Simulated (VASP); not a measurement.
# TiAl4 (a cell with a defect): single point with PBE

TiAl4 (a cell with a defect):

```
Ti Al
1.0
     3.84475    3.84475    0.00000
    -3.84475    3.84475    0.00000
     0.00000    0.00000    8.62372
Ti Al
3 12
Direct
  0.03686 0.00778 0.99991
  0.77189 0.52404 0.49991
  0.52448 0.50937 0.99991
  0.91206 0.02593 0.49991
  0.03215 0.50961 0.99991
  0.53601 0.00836 0.99991
  0.26727 0.45690 0.49991
  0.28324 0.24801 0.22986
  0.28521 0.75178 0.75174
  0.78052 0.26652 0.76868
  0.78505 0.76819 0.23134
  0.28324 0.24801 0.76996
  0.28521 0.75178 0.24808
  0.78052 0.26652 0.23114
  0.78505 0.76819 0.76848
```

* Program: VASP 6.6.1
* Task: single point
* Functional: PBE
* Potentials or basis: VASP PAW PBE potentials, release 64 (Ti_sv, Al)
* Cutoff: 400 eV
* k mesh: 3 × 3 × 2
* Occupations: methfessel-paxton, width 0.1 eV
* Spin: no spin polarisation

```yaml
Pressure: 3.6 GPa
Largest_force: 0.004 eV/Å
Band_gap_on_the_k_mesh: zero (bands 36 and 37 overlap by 0.42 eV)
```

Forces on the atoms (eV/Å):
```
Ti   0.001  0.000  0.000
Ti  -0.002 -0.002  0.000
Ti   0.000  0.001  0.000
Al   0.002  0.002  0.000
Al   0.000  0.000  0.000
Al   0.001  0.001  0.000
Al   0.000 -0.001  0.000
Al   0.000 -0.001  0.004
Al  -0.001  0.000 -0.004
Al   0.002 -0.001 -0.001
Al  -0.001  0.002  0.002
Al   0.000 -0.001 -0.004
Al  -0.001  0.000  0.004
Al   0.002 -0.001  0.001
Al  -0.001  0.002 -0.002
```

Stress tensor (GPa, compression positive):
```
4.14 0.31 0.00
0.31 3.72 0.00
0.00 0.00 2.83
```

Levels at points of the mesh, in eV from the Fermi level:
```
           k point  band 33  band 34  band 35  band 36  band 37  band 38  band 39  band 40
(0.00, 0.00, 0.00)    -1.12    -0.95    -0.86    -0.23     0.20     0.34     0.45     0.64
(0.00, 0.00, 0.50)    -0.98    -0.86    -0.37    -0.36    -0.03     0.08     0.31     0.64
```

Wall time 3.6 min on 1 thread of Intel Xeon 8481C, with other jobs on the host, peak memory 0.28 GiB.

Caveat: the k points lie up to 0.39 Å⁻¹ apart.
